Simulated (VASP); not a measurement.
# BaB4 (I4/mmm) in VASP: single point with r2SCAN

Aim: the single point of BaB4 with r2SCAN.

All numbers are computed with VASP 6.6.1; they aren't measurements. Logs are shortened: lines on timing, memory, paths and dates and some standing lists are left out, and cuts for length are marked.

**1. The cell of the first run**

It takes space group I4/mmm (No. 139, tetragonal). The conventional cell has a = 3.772 Å, b = 3.772 Å, c = 8.941 Å, α = 90.00°, β = 90.00°, γ = 90.00°. B (site symmetry -4m2) has 8 B at 2.20 to 2.67 Å and 4 Ba at 2.92 Å within 3.0 Å. Within 2.9 Å of B (site symmetry 4mm) lie 5 B at 2.20 Å and 4 Ba at 2.88 Å. Within 3.8 Å of Ba (site symmetry 4/mmm) lie 18 B at 2.88 to 3.37 Å and 4 Ba at 3.77 Å.

**2. Single point, r2SCAN**

POSCAR

```
BaB4
1.0
    0.0000000000      3.7717030000      0.0000000000
    3.7717030000      0.0000000000      0.0000000000
    1.8858520000      1.8858520000     -4.4706260000
B Ba
4 1
Direct
    0.7500000000      0.2500000000      0.5000000000
    0.2500000000      0.7500000000      0.5000000000
    0.3770000000      0.3770000000      0.2460000000
    0.6230000000      0.6230000000      0.7540000000
    0.0000000000      0.0000000000      0.0000000000
```

INCAR.step1

```
SYSTEM = BaB4
PREC = Accurate ; ENCUT = 550
ISMEAR = 1 ; SIGMA = 0.0383
LREAL = .FALSE. ; LASPH = .TRUE.
NELM = 120 ; NBANDS = 19
GGA = PE ; ALGO = Normal
EDIFF = 1E-5 ; LWAVE = .TRUE.
LCHARG = .FALSE. ; GGA_COMPAT = .FALSE.
```

INCAR.step2

```
SYSTEM = BaB4
PREC = Accurate ; ENCUT = 550
EDIFF = 1E-6 ; ISMEAR = 1
SIGMA = 0.0383 ; LREAL = .FALSE.
LASPH = .TRUE. ; NELM = 120
ALGO = Normal ; ISIF = 2
LWAVE = .FALSE. ; LCHARG = .TRUE.
METAGGA = R2SCAN ; LMIXTAU = .TRUE.
LELF = .TRUE. ; LVHAR = .TRUE.
NBANDS = 19 ; ISTART = 1
GGA_COMPAT = .FALSE.
```

KPOINTS

```
regular mesh
0
G
  7 7 7
  0 0 0
```

Potentials or basis: VASP PAW PBE potentials, release 64 (B, Ba_sv).

Command:

```bash
$ cat potpaw_PBE.64/B/POTCAR potpaw_PBE.64/Ba_sv/POTCAR > POTCAR
$ cp INCAR.step1 INCAR
$ mpirun -np 1 vasp_std > vasp.out
$ cp INCAR.step2 INCAR
$ mpirun -np 1 vasp_std > vasp.out
```

OUTCAR:

```text
SYSTEM = BaB4
   PREC = Accurate
   ENCUT = 550
   EDIFF = 1E-6
   ISMEAR = 1
   LREAL = .FALSE.
   LASPH = .TRUE.
   NELM = 120
   ISIF = 2
   METAGGA = R2SCAN
   ISTART = 1

 ion  position               nearest neighbor table
   1  0.750  0.250  0.500-   5 2.92   5 2.92   5 2.92   5 2.92
   2  0.250  0.750  0.500-   5 2.92   5 2.92   5 2.92   5 2.92
   3  0.377  0.377  0.246-   5 2.88   5 2.88   5 2.88   5 2.88   5 3.37
   4  0.623  0.623  0.754-   5 2.88   5 2.88   5 2.88   5 2.88   5 3.37
   5  0.000  0.000  0.000-   4 2.88   3 2.88   4 2.88   3 2.88   3 2.88   4 2.88   4 2.88   3 2.88
                             1 2.92   2 2.92   2 2.92   1 2.92   2 2.92   1 2.92   2 2.92   1 2.92

  LATTYP: Found a body centered tetragonal cell.
 ALAT       =     3.7717030000
 C/A-ratio  =     2.3706140171

  Lattice vectors:

 A1 = (  -1.8858520000,   1.8858510000,   4.4706260000)
 A2 = (   1.8858510000,  -1.8858520000,   4.4706260000)
 A3 = (   1.8858520000,   1.8858520000,  -4.4706260000)

Analysis of symmetry for initial positions (statically):
=====================================================================
 Subroutine PRICEL returns:
 Original cell was already a primitive cell.

 Routine SETGRP: Setting up the symmetry group for a
 body centered tetragonal supercell.

 Subroutine GETGRP returns: Found 16 space group operations
 (whereof 16 operations were pure point group operations)
 out of a pool of 16 trial point group operations.

The static configuration has the point symmetry D_4h.

Analysis of symmetry for dynamics (positions and initial velocities):
=====================================================================
 Subroutine PRICEL returns:
 Original cell was already a primitive cell.

 Routine SETGRP: Setting up the symmetry group for a
 body centered tetragonal supercell.

 Subroutine GETGRP returns: Found 16 space group operations
 (whereof 16 operations were pure point group operations)
 out of a pool of 16 trial point group operations.

The dynamic configuration has the point symmetry D_4h.

 Subroutine INISYM returns: Found 16 space group operations
 (whereof 16 operations are pure point group operations),
 and found     1 'primitive' translations

----------------------------------------------------------------------------------------

                                     Primitive cell

  volume of cell :      63.5980

  direct lattice vectors                    reciprocal lattice vectors
     0.000000000  3.771703000  0.000000000     0.000000000  0.265132223  0.111841190
     3.771703000  0.000000000  0.000000000     0.265132223  0.000000000  0.111841190
     1.885852000  1.885852000 -4.470626000     0.000000000  0.000000000 -0.223682321

  length of vectors
     3.771703000  3.771703000  5.205705751     0.287756055  0.287756055  0.223682321

  position of ions in fractional coordinates (direct lattice)
     0.750000000  0.250000000  0.500000000
     0.250000000  0.750000000  0.500000000
     0.377000000  0.377000000  0.246000000
     0.623000000  0.623000000  0.754000000
     0.000000000  0.000000000  0.000000000

  ion indices of the primitive-cell ions
   primitive index   ion index
                 1           1
                 2           2
                 3           3
                 4           4
                 5           5

----------------------------------------------------------------------------------------

 KPOINTS: regular mesh

Automatic generation of k-mesh.
 Grid dimensions read from file:
 generate k-points for:    7    7    7

 Generating k-lattice:

  Cartesian coordinates                     Fractional coordinates (reciprocal lattice)
     0.000000000  0.037876032  0.015977313     0.142857143  0.000000000  0.000000000
     0.037876032  0.000000000  0.015977313     0.000000000  0.142857143  0.000000000
     0.000000000  0.000000000 -0.031954617     0.000000000  0.000000000  0.142857143

  Length of vectors
     0.041108008  0.041108008  0.031954617

  Shift w.r.t. Gamma in fractional coordinates (k-lattice)
     0.000000000  0.000000000  0.000000000

 Subroutine IBZKPT returns following result:
 ===========================================

 Found     40 irreducible k-points:

 Following reciprocal coordinates:
            Coordinates               Weight
  0.000000  0.000000  0.000000      1.000000
  0.142857  0.000000 -0.000000      8.000000
  0.285714  0.000000 -0.000000      8.000000
  0.428571  0.000000 -0.000000      8.000000
  0.142857  0.142857 -0.000000      8.000000
  0.285714  0.142857 -0.000000     16.000000
[... 16 lines left out ...]
  0.285714  0.285714  0.142857      8.000000
  0.428571  0.285714  0.142857     16.000000
 [... further k-points ...]
   k-points           NKPTS =     40   k-points in BZ     NKDIM =     40   number of bands    NBANDS=     19
   number of dos      NEDOS =    301   number of ions     NIONS =      5
   total plane-waves  NPLWV =  36000
   dimension x,y,z NGX =    30 NGY =   30 NGZ =   40
   dimension x,y,z NGXF=    60 NGYF=   60 NGZF=   80
   ions per type =               4   1
   NGX,Y,Z   is equivalent  to a cutoff of  13.22, 13.22, 12.77 a.u.
   NGXF,Y,Z  is equivalent  to a cutoff of  26.45, 26.45, 25.55 a.u.
 SYSTEM =  BaB4
   PREC   = accura    normal or accurate (medium, high low for compatibility)
   ISTART =      1    job   : 0-new  1-cont  2-samecut
   ICHARG =      0    charge: 1-file 2-atom 10-const
   ISPIN  =      1    spin polarized calculation?
   LNONCOLLINEAR =      F non collinear calculations
   LSORBIT =      F    spin-orbit coupling
   LASPH  =      T    aspherical Exc in radial PAW
   ENCUT  =  550.0 eV  40.42 Ry    6.36 a.u.   7.21  7.21  9.95*2*pi/ulx,y,z
   NELM   =    120;   NELMIN=  2; NELMDL=  0     # of ELM steps
   EDIFF  = 0.1E-05   stopping-criterion for ELM
   LREAL  =      F    real-space projection
   EDIFFG = 0.1E-04   stopping-criterion for IOM
   NSW    =      0    number of steps for IOM
   IBRION =     -1    ionic relax: 0-MD 1-quasi-New 2-CG
   NFREE  =      0    steps in history (QN), initial steepest desc. (CG)
   ISIF   =      2    stress and relaxation
   ISYM   =      2    0-nonsym 1-usesym 2-fastsym
   POTIM  = 0.5000    time-step for ionic-motion
   TEBEG  =    0.0;   TEEND  =   0.0 temperature during run
   PSTRESS=    0.0 pullay stress
   NELECT =      22.0000    total number of electrons
   NUPDOWN=      -1.0000    fix difference up-down
   EMIN   =  10.00;   EMAX   =-10.00  energy-range for DOS
   EFERMI =   0.00;   METHOD = LEGACY
   ISMEAR =     1;   SIGMA  =   0.04  broadening in eV -4-tet -1-fermi 0-gaus
   EFERMI_NEDOS =   21; number of points for ismear=-14 and -15
   IALGO  =     38    algorithm
   IMIX   =      4    mixing-type and parameters
     AMIX     =   0.40;   BMIX     =  1.00
     AMIX_MAG =   1.60;   BMIX_MAG =  1.00
  volume/ion in A,a.u.               =      12.72        85.84
  Fermi-wavevector in a.u.,A,eV,Ry     =   1.149215  2.171701 17.969148  1.320695
  Thomas-Fermi vector in A             =   2.285886
   LORBIT       =      0    0 simple, 1 ext, 2 COOP (PROOUT), +10 PAW based schemes
   METAGGA = R2SCAN    functional components
   LHFCALC =     F    Hartree Fock is set to
   AEXX    =    0.0000 exact exchange contribution
   IVDW    =     0    specifies the selected vdW correction
   LEPSILON=     F    determine dielectric tensor
   LRPA    =     F    only Hartree local field effects (RPA)
 non-spin polarized calculation
 Methfessel and Paxton  Order N= 1 SIGMA  =   0.04
  energy-cutoff  :      550.00
  volume of cell :       63.60
 maximum number of plane-waves:      1877
 NGX is ok and might be reduce to    30

 number of electron      22.0000000 magnetization

 Free energy of the ion-electron system (eV)
  ---------------------------------------------------
  ext. energy  EPLUGINS =         0.00000000
  ---------------------------------------------------
  free energy    TOTEN  =       -50.95423642 eV

  energy without entropy =      -50.95388809  energy(sigma->0) =      -50.95412031

 E-fermi :   4.4721     XC(G=0): -11.5941

 val. band max:        4.4684876190   @ k =  -0.1429   0.0000   0.2857
 cond. band min:       4.4880024362   @ k =  -0.1429   0.0000   0.4286
 fundamental gap:      0.0195148173
 Fermi energy:         4.4720582463

 k-point     1 :       0.0000    0.0000    0.0000
  band No.  band energies     occupation
      1     -22.7242      2.00000
      2      -8.2225      2.00000
      3      -7.2799      2.00000
      4      -7.2799      2.00000
      5      -6.9686      2.00000
      6      -0.6266      2.00000
[... 11 lines left out ...]
     18      11.5913      0.00000
     19      12.5393      0.00000

 k-point     2 :       0.1429    0.0000   -0.0000
  band No.  band energies     occupation
      1     -22.6943      2.00000
      2      -8.3821      2.00000
      3      -7.9113      2.00000
      4      -7.2427      2.00000
      5      -6.1824      2.00000
      6      -1.4196      2.00000
[... 11 lines left out ...]
     18      12.1224      0.00000
     19      12.2264      0.00000

 k-point     3 :       0.2857    0.0000   -0.0000
  band No.  band energies     occupation
      1     -22.6258      2.00000
      2      -8.9417      2.00000
      3      -8.1972      2.00000
      4      -7.1552      2.00000
      5      -5.2666      2.00000
      6      -2.6474      2.00000
[... 11 lines left out ...]
     18      11.8151      0.00000
     19      12.0855      0.00000

 k-point     4 :       0.4286    0.0000   -0.0000
  band No.  band energies     occupation
      1     -22.5694      2.00000
      2      -9.3829      2.00000
      3      -8.2301      2.00000
      4      -7.0807      2.00000
      5      -4.8541      2.00000
      6      -2.9597      2.00000
[... 11 lines left out ...]
     18      11.7488      0.00000
     19      12.0534      0.00000

 k-point     5 :       0.1429    0.1429   -0.0000
  band No.  band energies     occupation
      1     -22.6631      2.00000
      2      -8.6444      2.00000
      3      -7.8922      2.00000
      4      -7.5797      2.00000
      5      -5.5358      2.00000
      6      -1.6886      2.00000
[... 11 lines left out ...]
     18      11.7717      0.00000
     19      11.9711      0.00000
[... 334 lines left out ...]
      2      -9.0892      2.00000
      3      -8.4582      2.00000
      4      -7.1864      2.00000
      5      -4.6970      2.00000
      6      -2.3351      2.00000
[... 11 lines left out ...]
     18      10.4227      0.00000
     19      10.8131      0.00000

 k-point    22 :      -0.1429    0.0000    0.1429
  band No.  band energies     occupation
      1     -22.6859      2.00000
      2      -8.9680      2.00000
      3      -7.8207      2.00000
      4      -7.2789      2.00000
      5      -5.4372      2.00000
      6      -1.9584      2.00000
[... 11 lines left out ...]
     18      11.0765      0.00000
     19      11.2848      0.00000

 k-point    23 :       0.2857    0.2857    0.1429
  band No.  band energies     occupation
      1     -22.5384      2.00000
      2      -8.7677      2.00000
      3      -8.1343      2.00000
      4      -7.9932      2.00000
      5      -4.5105      2.00000
      6      -2.3469      2.00000
[... 11 lines left out ...]
     18      12.0800      0.00000
     19      12.3491      0.00000

 k-point    24 :       0.4286    0.2857    0.1429
  band No.  band energies     occupation
      1     -22.4866      2.00000
      2      -8.9751      2.00000
      3      -8.1671      2.00000
      4      -7.9835      2.00000
      5      -4.0303      2.00000
      6      -3.1431      2.00000
[... 11 lines left out ...]
     18      12.3975      0.00000
     19      12.6104      0.00000

 [... further k-points ...]

------------------------ aborting loop because EDIFF is reached ----------------------------------------

  FORCE on cell =-STRESS in cart. coord.  units (eV):
  Direction    XX          YY          ZZ          XY          YZ          ZX
  --------------------------------------------------------------------------------------
  -------------------------------------------------------------------------------------
  Total       -2.8688279     -2.8688279     -4.3592086     -0.0000000      0.0000005      0.0000005
  in kB      -72.2722822    -72.2722822   -109.8183513     -0.0000000      0.0000123      0.0000123
  external PRESSURE =     -84.7876385 kB  Pullay stress =       0.0000000 kB

 VOLUME and BASIS-vectors are now :
 -----------------------------------------------------------------------------
  energy-cutoff  :      550.00
  volume of cell :       63.60
      direct lattice vectors                 reciprocal lattice vectors
     0.000000000  3.771703000  0.000000000     0.000000000  0.265132223  0.111841190
     3.771703000  0.000000000  0.000000000     0.265132223  0.000000000  0.111841190
     1.885852000  1.885852000 -4.470626000     0.000000000  0.000000000 -0.223682321

 POSITION                                       TOTAL-FORCE (eV/Angst)
 -----------------------------------------------------------------------------------
      1.88585      3.77170     -2.23531        -0.000000     -0.000000      0.000000
      3.77170      1.88585     -2.23531         0.000000      0.000000      0.000000
      1.88585      1.88585     -1.09977         0.000000      0.000000     -1.687258
      3.77170      3.77170     -3.37085        -0.000000     -0.000000      1.687258
      0.00000      0.00000      0.00000        -0.000000     -0.000000      0.000000
 -----------------------------------------------------------------------------------
    total drift:                               -0.000000     -0.000000     -0.000000

  FREE ENERGIE OF THE ION-ELECTRON SYSTEM (eV)
  ---------------------------------------------------
  free  energy   TOTEN  =       -50.9542364159 eV

  energy  without entropy=      -50.9538880853  energy(sigma->0) =      -50.95412031
```

It took 5.4 min on 1 thread of Intel Xeon (Emerald Rapids), shared host; peak memory 0.22 GiB.

Results:

```
Free energy            : -50.9542 eV
Pressure               : -8.5 GPa
Largest force          : 1.687 eV/Å
Band gap on the k mesh : zero (bands 11 and 12 overlap by 1.43 eV)
```

Forces in eV/Å, atoms in the order of the input:
```
B    0.000  0.000  0.000
B    0.000  0.000  0.000
B    0.000  0.000 -1.687
B    0.000  0.000  1.687
Ba   0.000  0.000  0.000
```

Levels at points of the mesh, in eV from the Fermi level:
```
           k point  band 7  band 8  band 9  band 10  band 11  band 12  band 13  band 14  band 15  band 16
(0.00, 0.00, 0.00)   -4.66   -3.57   -3.57    -2.24    -0.61     0.83     0.83     4.13     6.84     7.01
```

Caveat: the cell stands under tension; the PAW data sets were made with another functional, which shifts forces and pressure a little; spin-orbit coupling is left out, which moves the levels of the heavy elements.
